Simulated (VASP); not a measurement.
**WS2: single point with PBE**

Crystal: WS2.

```
W S
1.0
     3.37904    0.00000    0.00000
    -1.68952    2.92634    0.00000
     0.00000    0.00000   14.33592
W S
2 4
Cartesian
  0.0000 1.9509 3.5840
  1.6895 0.9754 10.7519
  0.0000 1.9509 9.2416
  1.6895 0.9754 2.0737
  0.0000 1.9509 12.2622
  1.6895 0.9754 5.0943
```

This cell differs from its parent crystal: biaxial strain in the a-b plane: +6.0 %.

```json
{"Program": "VASP 6.6.1", "Task": "single point", "Functional": "PBE", "Potentials or basis": "VASP PAW PBE potentials, release 64 (W_sv, S)", "Cutoff": "520 eV", "k mesh": "12 × 12 × 2", "Occupations": "gaussian, width 0.02 eV", "Spin": "no spin polarisation"}
```

| Quantity | Value |
| --- | --- |
| Pressure | -7.9 GPa |
| Largest force | 0.006 eV/Å |
| Band gap on the k mesh | 0.39 eV (least direct gap 1.19 eV) |

Forces on the atoms (eV/Å):
```
W    0.000  0.000  0.000
W    0.000  0.000  0.000
S    0.000  0.000  0.006
S    0.000  0.000  0.006
S    0.000  0.000 -0.006
S    0.000  0.000 -0.006
```

Stress tensor (GPa, compression positive):
```
-11.77   0.00   0.00
  0.00 -11.77   0.00
  0.00   0.00  -0.11
```

Levels at points of the mesh, in eV from the valence-band top:
```csv
k point,band 22,band 23,band 24,band 25,band 26,band 27,band 28,band 29,band 30,band 31
"(0.00, 0.00, 0.00)",-2.67,-2.46,-1.78,-0.34,0.00,1.79,1.79,1.79,1.79,2.10
"(0.50, 0.00, 0.00)",-2.42,-2.30,-2.28,-1.43,-1.39,1.42,1.42,1.73,1.74,3.00
"(0.00, 0.00, 0.50)",-2.67,-2.15,-2.15,-0.14,-0.14,1.79,1.79,1.79,1.79,2.11
"(0.50, 0.00, 0.50)",-2.43,-2.29,-2.29,-1.41,-1.41,1.42,1.42,1.74,1.74,3.12
```

Wall time 2.3 min on 1 thread of Intel(R) Xeon(R) Platinum 8488C (Sapphire Rapids) (shared host), peak memory 0.35 GiB.

Caveat: the cell differs from its parent crystal (biaxial strain in the a-b plane: +6.0 %); the stress differs along the axes, from -12 to -0 GPa; spin-orbit coupling is left out, which moves the levels of the heavy elements; this functional lacks dispersion, which binds layers or chains, so the pressure and a relaxed spacing across them are unreliable. A k mesh can miss the band edges.
